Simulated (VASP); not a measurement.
# PaS (Fm-3m) in VASP: notebook, part 2 of 2

VASP 6.6.1. The steps go on from the part before.

### Step 3. Single point, PBE, collinear spin

Contents of INCAR:

```
SYSTEM = PaS
ALGO     = Normal         ! electronic algorithm
EDIFF    = 1E-6           ! SCF threshold, eV
ENCUT    = 520            ! plane-wave cutoff, eV
GGA      = PE             ! functional
ISIF     = 2              ! what is computed and relaxed
ISMEAR   = 0              ! smearing method
ISPIN    = 2              ! spin polarisation
LASPH    = .TRUE.         ! aspherical terms in the spheres
LCHARG   = .FALSE.        ! write CHGCAR
LMAXMIX  = 6              ! l up to which the mixer works
LORBIT   = 11             ! projections on sites
LREAL    = .FALSE.        ! projectors in reciprocal space
LWAVE    = .FALSE.        ! write WAVECAR
MAGMOM   = 2 -2 0 0       ! initial moments
NBANDS   = 31             ! bands
NELM     = 150            ! most SCF steps
PREC     = Accurate       ! precision mode
SIGMA    = 0.05           ! smearing width, eV
```

Contents of KPOINTS:

```
k-points
0
G
  10 10 5
  0 0 0
```

Contents of POSCAR:

```
PaS
1.0
    0.0000000000      2.7531143980      2.7531143980
    2.7531143980      0.0000000000      2.7531143980
    5.5062287960      5.5062287960      0.0000000000
Pa S
2 2
Direct
    0.5000000000      0.5000000000      0.2500000000
    0.5000000000      0.5000000000      0.7500000000
    0.0000000000      0.0000000000      0.0000000000
    0.0000000000      0.0000000000      0.5000000000
```

Potentials or basis: VASP PAW PBE potentials, release 64 (Pa, S).

Command:

```bash
$ cat potpaw_PBE.64/Pa/POTCAR potpaw_PBE.64/S/POTCAR > POTCAR
$ mpirun -np 1 vasp_std > vasp.out
```

OUTCAR:

```text
SYSTEM = PaS
   EDIFF = 1E-6
   ENCUT = 520
   GGA = PE
   ISIF = 2
   ISMEAR = 0
   ISPIN = 2
   LASPH = .TRUE.
   LORBIT = 11
   LREAL = .FALSE.
   NELM = 150
   PREC = Accurate

 ion  position               nearest neighbor table
   1  0.500  0.500  0.250-   3 2.75   3 2.75   4 2.75   3 2.75   4 2.75   4 2.75
   2  0.500  0.500  0.750-   4 2.75   3 2.75   4 2.75   3 2.75   4 2.75   3 2.75
   3  0.000  0.000  0.000-   2 2.75   1 2.75   2 2.75   1 2.75   2 2.75   1 2.75
   4  0.000  0.000  0.500-   1 2.75   1 2.75   2 2.75   1 2.75   2 2.75   2 2.75

  LATTYP: Found a trigonal (rhomboedric) cell.
 ALAT       =     6.7437254786
 COS(alpha) =     0.8333333333

  Lattice vectors:

 A1 = (   5.5062287960,   2.7531143980,  -2.7531143980)
 A2 = (   2.7531143980,   2.7531143980,  -5.5062287960)
 A3 = (   2.7531143980,   5.5062287960,  -2.7531143980)

Analysis of symmetry for initial positions (statically):
=====================================================================
 Subroutine PRICEL returns following result:

  LATTYP: Found a face centered cubic cell.
 ALAT       =     5.5062287960
[... 12 lines left out ...]
 Subroutine GETGRP returns: Found 12 space group operations
 (whereof 12 operations were pure point group operations)
 out of a pool of 12 trial point group operations.

The static configuration has the point symmetry D_3d.

Analysis of symmetry for dynamics (positions and initial velocities):
=====================================================================
 Subroutine PRICEL returns following result:

  LATTYP: Found a face centered cubic cell.
 ALAT       =     5.5062287960
[... 12 lines left out ...]
 Subroutine GETGRP returns: Found 12 space group operations
 (whereof 12 operations were pure point group operations)
 out of a pool of 12 trial point group operations.

The dynamic configuration has the point symmetry D_3d.

Analysis of structural, dynamic, and magnetic symmetry:
=====================================================================
 Subroutine PRICEL returns following result:
[... 193 lines left out ...]
 fundamental gap:      0.0710081470
 Fermi energy:        11.4764421413

 spin component 1

 k-point     1 :       0.0000    0.0000    0.0000
  band No.  band energies     occupation
      1     -30.8882      1.00000
      2     -30.8190      1.00000
      3      -8.8414      1.00000
      4      -7.1631      1.00000
      5      -7.1631      1.00000
      6      -7.0672      1.00000
[... 805 lines left out ...]
     30      13.0315      0.00000
     31      13.4618      0.00000

 [... further k-points ...]

 spin component 2

 k-point     1 :       0.0000    0.0000    0.0000
  band No.  band energies     occupation
      1     -30.8882      1.00000
      2     -30.8190      1.00000
      3      -8.8414      1.00000
      4      -7.1631      1.00000
      5      -7.1631      1.00000
      6      -7.0672      1.00000
[... 805 lines left out ...]
     30      13.0315      0.00000
     31      13.4618      0.00000

 [... further k-points ...]

------------------------ aborting loop because EDIFF is reached ----------------------------------------

  FORCE on cell =-STRESS in cart. coord.  units (eV):
  Direction    XX          YY          ZZ          XY          YZ          ZX
  --------------------------------------------------------------------------------------
  -------------------------------------------------------------------------------------
  Total       -0.1661027     -0.1661027     -0.1661027      0.0000211     -0.0000211     -0.0000211
  in kB       -3.1882653     -3.1882653     -3.1882653      0.0004047     -0.0004047     -0.0004047
  external PRESSURE =      -3.1882653 kB  Pullay stress =       0.0000000 kB

 VOLUME and BASIS-vectors are now :
 -----------------------------------------------------------------------------
  energy-cutoff  :      520.00
  volume of cell :       83.47
      direct lattice vectors                 reciprocal lattice vectors
     0.000000000  2.753114398  2.753114398    -0.181612504  0.181612504  0.181612504
     2.753114398  0.000000000  2.753114398     0.181612504 -0.181612504  0.181612504
     5.506228796  5.506228796  0.000000000     0.090806252  0.090806252 -0.090806252

 POSITION                                       TOTAL-FORCE (eV/Angst)
 -----------------------------------------------------------------------------------
      2.75311      2.75311      2.75311         0.000000      0.000000     -0.000000
      5.50623      5.50623      2.75311         0.000000     -0.000000      0.000000
      0.00000      0.00000      0.00000        -0.000000      0.000000     -0.000000
      2.75311      2.75311      0.00000        -0.000000      0.000000     -0.000000
 -----------------------------------------------------------------------------------
    total drift:                                0.000000      0.000000      0.000000

  FREE ENERGIE OF THE ION-ELECTRON SYSTEM (eV)
  ---------------------------------------------------
  free  energy   TOTEN  =       -33.4581508789 eV

  energy  without entropy=      -33.4523342146  energy(sigma->0) =      -33.45524255

 total charge

# of ion       s       p       d       f       tot
--------------------------------------------------
    1        2.116   5.908   1.267   1.429  10.719
    2        2.116   5.908   1.267   1.429  10.719
    3        1.322   2.438   0.000   0.000   3.759
    4        1.322   2.438   0.000   0.000   3.759
--------------------------------------------------
tot          6.875  16.692   2.534   2.857  28.957

 magnetization (x)

# of ion       s       p       d       f       tot
--------------------------------------------------
    1        0.000   0.000   0.000   0.000   0.000
    2       -0.000  -0.000  -0.000  -0.000  -0.000
    3        0.000   0.000   0.000   0.000   0.000
    4        0.000   0.000   0.000   0.000   0.000
--------------------------------------------------
tot          0.000   0.000   0.000   0.000   0.000
```

It took 4.6 min on 1 thread of Intel Xeon 6975P-C (Granite Rapids), shared host; peak memory 0.43 GiB.

What came out:

```
Free energy                                           : -33.4582 eV
Pressure                                              : -0.3 GPa
Band gap on the k mesh                                : zero (filled and empty bands overlap)
Net moment                                            : 0.00 μB per cell
Valence electrons inside the program's atomic spheres : Pa 10.72; S 3.76
```

Caveat: spin-orbit coupling is left out, which moves the levels of the heavy elements.

The gap in the log of VASP goes by the Fermi energy; the results here count the filled bands.